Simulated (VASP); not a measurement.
A run of VASP 6.6.1:

File INCAR:

```
SYSTEM = InGa3P4
  ALGO = Normal
  EDIFF = 1E-6
  EDIFFG = -0.04
  ENCUT = 600
  GGA = PE
  IBRION = 2
  ISIF = 3
  ISMEAR = 0
  LASPH = .TRUE.
  LCHARG = .FALSE.
  LREAL = .FALSE.
  LWAVE = .FALSE.
  NELM = 60
  NSW = 90
  PREC = Accurate
  SIGMA = 0.1
```

Contents of KPOINTS:

```
k-points
0
G
  6 6 6
  0 0 0
```

Contents of POSCAR:

```
InGa3P4
1.0
   -2.6215807217      2.6215807217      5.3302977023
    2.6215807217     -2.6215807217      5.3302977023
    2.6215807217      2.6215807217     -5.3302977023
In Ga P
1 3 4
Direct
    0.0000000000      0.0000000000      0.0000000000
    0.7500000000      0.2500000000      0.5000000000
    0.2500000000      0.7500000000      0.5000000000
    0.5000000000      0.5000000000      0.0000000000
    0.5000000000      0.0000000000      0.5000000000
    0.0000000000      0.5000000000      0.5000000000
    0.2679101671      0.2679101671      0.0000000000
    0.7320898329      0.7320898329      0.0000000000
```

Potentials or basis: VASP PAW PBE potentials, release 64 (In_d, Ga_d, P).

The run is started by

```console
$ cat potpaw_PBE.64/In_d/POTCAR potpaw_PBE.64/Ga_d/POTCAR potpaw_PBE.64/P/POTCAR > POTCAR
$ mpirun -np 1 vasp_std > vasp.out
```

Hardware: 1 thread of AMD EPYC 9R45 96-Core Processor (Zen 5), with other jobs on the host.

Estimate the wall time of this run.

It took 12 min on 1 thread of AMD EPYC 9R45 96-Core Processor (Zen 5), on a shared host, peak memory 0.5 GiB. Counts: scf iterations 54, k points 30, ion steps 6.
